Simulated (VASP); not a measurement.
Runs of VASP 6.6.1 on SiC. The structure is that of space group F-43m (No. 216), or close to it. The cells are those of the table. 

```csv
task,cell,k mesh,gap on the mesh (eV),pressure (GPa)
relaxation of cell and atoms,"relaxed to 75 GPa from a = 2.783 Å, angles 60.0°, 2 atoms",16 × 16 × 16,(a),75.0
single point,"a = 2.783 Å, angles 60.0°, 2 atoms",16 × 16 × 16,1.01,124.8
relaxation of cell and atoms,"relaxed to 250 GPa from a = 2.702 Å, angles 60.0°, 2 atoms",16 × 16 × 16,0.78,250.0
single point,"a = 2.783 Å, angles 60.0°, 2 atoms",12 × 12 × 12,1.01,124.8
relaxation of cell and atoms,"relaxed to 125 GPa from a = 2.783 Å, angles 60.0°, 2 atoms",16 × 16 × 16,1.01,125.0
```

Alike in all rows: level PBE; potentials or basis VASP PAW PBE potentials, release 64 (Si, C); no spin polarisation; cutoff (eV) 600; smearing gaussian 0.02 eV.

Q: Estimate the missing entries.

A: (a) 1.13.

Caveats: the cell is relaxed towards a set pressure, so the run minimises the enthalpy, not the energy (at least some runs); the cell stands under pressure (at least some runs); semilocal functionals underestimate gaps, and a narrow one can read as zero (at least some runs).

A k mesh can miss the band edges.

Wall time of the runs with 2 atoms in the input: PBE single point (2 runs), 9.2 to 9.5 s each; PBE cell relaxation (3 runs), 30 s to 1.8 min each. They ran on one MPI rank of Intel Xeon 8481C. Launch command: `mpirun -np 1 vasp_std > vasp.out`. This isn't a like-for-like benchmark. The hosts were shared, so the times are rough.
